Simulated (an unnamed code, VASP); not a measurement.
## TiSi2 in VASP and in the unnamed code

The input INCAR:

```
SYSTEM = TiSi2
PREC = Accurate ; ENCUT = 600
EDIFF = 1E-7 ; ISMEAR = -1
SIGMA = 0.05 ; LREAL = .FALSE.
LASPH = .TRUE. ; NELM = 150
ALGO = Normal ; ISIF = 3
LWAVE = .FALSE. ; LCHARG = .FALSE.
LMAXMIX = 4 ; LDAU = .TRUE.
LDAUTYPE = 2 ; LDAUL = 2 -1
LDAUU = 4 0 ; LDAUJ = 0 0
LDAUPRINT = 1 ; GGA = PS
IBRION = 2 ; NSW = 60
EDIFFG = -0.01
```

File KPOINTS:

```
regular mesh
0
G
  12 12 12
  0 0 0
```

POSCAR

```
TiSi2
1.0
   -1.4728720000      1.7121300000      4.2120830000
    1.4728720000     -1.7121300000      4.2120830000
    1.4728720000      1.7121300000     -4.2120830000
Ti Si
1 2
Direct
    0.0000000000      0.0000000000      0.0000000000
    0.6700780000      0.6700780000      0.0000000000
    0.3299220000      0.3299220000      0.0000000000
```

File input.yaml:

```yaml
crystal:
  lattice:
    - [-1.472872, 1.71213, 4.212083]
    - [1.472872, -1.71213, 4.212083]
    - [1.472872, 1.71213, -4.212083]
  atoms:
    - { symbol: Ti, position: [0.0, 0.0, 0.0] }
    - { symbol: Si, position: [0.670078, 0.670078, 0.0] }
    - { symbol: Si, position: [0.329922, 0.329922, 0.0] }
hamiltonian:
  xc: pbesol
  pseudopotentials: { kind: paw }
  hubbard: { sites: [{ species: Ti, l: d, u_eff: 4.0 }] }
kpoints:
  mp_grid: { grid: [12, 12, 12] }
scf:
  occupations: { method: fermi_dirac, width: 0.05 }
output:
  forces: true
  stress: true
  eigenvalues: true
relax:
  f_tol: 0.01
  max_steps: 40
  cell: { stress_tol: 0.05 }
```

Alike in both runs: task relaxation of cell and atoms; functional PBEsol; k mesh 12 × 12 × 12; occupations fermi-dirac, width 0.05 eV; no spin polarisation; Hubbard terms Ti d U = 4.0 eV.

|  | VASP | unnamed code |
| --- | --- | --- |
| version | VASP 6.6.1 | unnamed code |
| potentials or method | VASP PAW PBE potentials, release 64 (Ti_sv, Si) | unnamed-code PAW |
| plane-wave cutoff (eV) | 600 | 420 |
| valence electrons in the cell | 20 | 20 |

The unnamed code gave:

- gap on the k mesh at the Fermi level, each at its own relaxed structure (eV): none
- relaxed volume (Å³/atom): 14.12
- relaxed length of the cell vector where the two differ most in proportion (Å): 4.776

Task: Which values does VASP return?

Result: gap on the k mesh at the Fermi level, each at its own relaxed structure (eV): none; relaxed volume (Å³/atom): 14.28; relaxed length of the cell vector where the two differ most in proportion (Å): 4.783.

VASP's potentials were made for PBE, not for PBEsol. The programs project onto different local orbitals, so the same U acts differently, and such runs can settle in different states. A gap of «none» marks a metal or a gap that the smearing closes.

Noted on the unnamed code's run: the plane-wave basis is chosen anew once the cell has moved, so the energies of steps on either side of that aren't comparable.

Time and hardware:

|  | VASP | unnamed code |
| --- | --- | --- |
| wall time | not given | 92 s |
| run on | 1 core | 2 threads |
| processor | virtual AMD Turin | Intel Xeon at 2.5 GHz (Skylake/Cascade Lake) |
| launch command | `mpirun -np 1 vasp_std > vasp.out` | `dft run input.yaml --threads 2 --pin off --max-ram 5632MiB --backend cpu --events-out ev --progress --plain --runs-dir out` |

Each time is that of a single run on a host shared with other jobs, which can slow it. The unnamed code's time covers its whole relaxation, of 5 steps. The unnamed code was a development build. These times show the scale of the cost.
